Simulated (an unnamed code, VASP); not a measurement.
## Two plane-wave programs on MgSe

INCAR

```
  PREC = Accurate
  ENCUT = 600
  EDIFF = 1E-6
  ISMEAR = 0
  SIGMA = 0.01
  LREAL = F
  LASPH = T
  NELM = 120
  ALGO = Normal
  ISIF = 2
  LWAVE = F
  LCHARG = F
  GGA = PS
  NBANDS = 11
  GGA_COMPAT = F
```

KPOINTS

```
regular mesh
0
Gamma
  6 6 6
```

File POSCAR:

```
MgSe
1.0
   -0.0286650961      2.9695515204      2.9982166166
    2.9695515204     -0.0286650961      2.9982166166
    2.9408864243      2.9408864243      0.0000000000
Mg Se
1 1
Direct
   -0.0018028587     -0.0018028587      0.0018028587
    0.2518028587      0.2518028587      0.2481971413
```

Input for the unnamed code:

```yaml
crystal:
  lattice:
    - [-0.0286650961, 2.9695515204, 2.9982166166]
    - [2.9695515204, -0.0286650961, 2.9982166166]
    - [2.9408864243, 2.9408864243, 0.0]
  atoms:
    - { symbol: Mg, position: [-0.0018028587, -0.0018028587, 0.0018028587] }
    - { symbol: Se, position: [0.2518028587, 0.2518028587, 0.2481971413] }
basis:
  ecutwfc: 600.0
kpoints:
  mp_grid: { grid: [6, 6, 6] }
  band_path:
    path:
      - [0.0, 0.0, 0.0]
      - [0.0, 0.0, 0.0]
      - [0.0, 0.0, 0.0]
      - [0.0, 0.0, 0.0]
      - [0.0, 0.0, 0.0]
      - [0.0, 0.0, 0.0]
      - [0.0, 0.0, 0.0]
      - [0.0, 0.0, 0.0]
      - [0.0, 0.0, 0.0]
      - [0.0, 0.0, 0.0]
      - [0.0, 0.0, 0.0]
      - [0.0, 0.0, 0.0]
      - [0.0, 0.0, 0.0]
      - [0.0, 0.0, 0.0]
      - [0.0, 0.0, 0.0]
      - [0.0, 0.0, 0.0]
      - [0.0, 0.0, 0.0]
      - [0.0, 0.0, 0.0]
      - [0.0, 0.0, 0.0]
      - [0.0, 0.0, 0.0]
      - [0.0, 0.0, 0.0]
      - [0.0, 0.0, 0.0]
      - [0.0, 0.0, 0.0]
      - [0.0, 0.0, 0.0]
      - [0.0, 0.0, 0.0]
      - [0.0, 0.0, 0.0]
      - [0.3, 0.3, 0.0]
      - [0.3166666667, 0.3166666667, 0.0]
      - [0.3333333333, 0.3333333333, 0.0]
      - [0.35, 0.35, 0.0]
      - [0.3666666667, 0.3666666667, 0.0]
      - [0.3833333333, 0.3833333333, 0.0]
      - [0.4, 0.4, 0.0]
      - [0.4166666667, 0.4166666667, 0.0]
      - [0.4333333333, 0.4333333333, 0.0]
      - [0.45, 0.45, 0.0]
      - [0.4666666667, 0.4666666667, 0.0]
      - [0.4833333333, 0.4833333333, 0.0]
      - [0.5, 0.5, 0.0]
      - [0.0, 0.3, 0.3]
      - [0.0, 0.3166666667, 0.3166666667]
      - [0.0, 0.3333333333, 0.3333333333]
      - [0.0, 0.35, 0.35]
      - [0.0, 0.3666666667, 0.3666666667]
      - [0.0, 0.3833333333, 0.3833333333]
      - [0.0, 0.4, 0.4]
      - [0.0, 0.4166666667, 0.4166666667]
      - [0.0, 0.4333333333, 0.4333333333]
      - [0.0, 0.45, 0.45]
      - [0.0, 0.4666666667, 0.4666666667]
      - [0.0, 0.4833333333, 0.4833333333]
      - [0.0, 0.5, 0.5]
      - [0.5, 0.5, 0.5]
      - [0.5, 0.5, 0.5]
      - [0.5, 0.5, 0.5]
      - [0.5, 0.5, 0.5]
      - [0.5, 0.5, 0.5]
      - [0.5, 0.5, 0.5]
      - [0.5, 0.5, 0.5]
      - [0.5, 0.5, 0.5]
      - [0.5, 0.5, 0.5]
      - [0.5, 0.5, 0.5]
      - [0.5, 0.5, 0.5]
      - [0.5, 0.5, 0.5]
      - [0.5, 0.5, 0.5]
      - [0.0, 0.5, 0.0]
      - [0.0, 0.5, 0.0]
      - [0.0, 0.5, 0.0]
      - [0.0, 0.5, 0.0]
      - [0.0, 0.5, 0.0]
      - [0.0, 0.5, 0.0]
      - [0.0, 0.5, 0.0]
      - [0.0, 0.5, 0.0]
      - [0.0, 0.5, 0.0]
      - [0.0, 0.5, 0.0]
      - [0.0, 0.5, 0.0]
      - [0.0, 0.5, 0.0]
      - [0.0, 0.5, 0.0]
    npoints: 1
hamiltonian:
  xc: pbesol
  pseudopotentials: { kind: paw, paw: { folder: soft_1 } }
scf:
  occupations: { method: fixed }
  n_extra_bands: 5
output:
  eigenvalues: true
```

Alike in both runs: task single point; functional PBEsol; k mesh 6 × 6 × 6; no spin polarisation.

|  | VASP | unnamed code |
| --- | --- | --- |
| version | VASP 6.6.1 | unnamed code |
| potentials or method | VASP PAW PBE potentials, release 64 (Mg, Se), cutoff 600 eV | scalar-relativistic, plane waves, PAW |
| occupations | gaussian, width 0.01 eV | fixed |
| valence electrons in the cell | 8 | 26 |

|  | VASP | unnamed code | unnamed code less VASP |
| --- | --- | --- | --- |
| gap on the k mesh at the Fermi level (eV) | 2.40 | 2.40 | -0.002 |
| least direct gap on the mesh (eV) | 2.40 | 2.40 | -0.002 |

VASP's potentials were made for PBE, not for PBEsol, and the unnamed code warns of the same on its side. VASP's potentials hold 8 valence electrons a cell and the unnamed code's 26, so a difference there can come from the potentials and not from the codes.

Run times:

|  | unnamed code | VASP |
| --- | --- | --- |
| wall time | 3.1 s | not given |
| run on | 3 threads | 1 core |
| processor | Intel Xeon at 2.3 GHz | AMD EPYC 7R43 (Zen 3) |
| launch command | `dft run input.yaml --threads 3 --pin off --max-ram 6144MiB --backend cpu --events-out ev --progress --plain --runs-dir out` | `mpirun -np 1 vasp_std > vasp.out` |

Each run was timed once on a host shared with other jobs, which can slow it. A time includes anything else that the run computed. The unnamed code was a development build. These times show the scale of the cost.
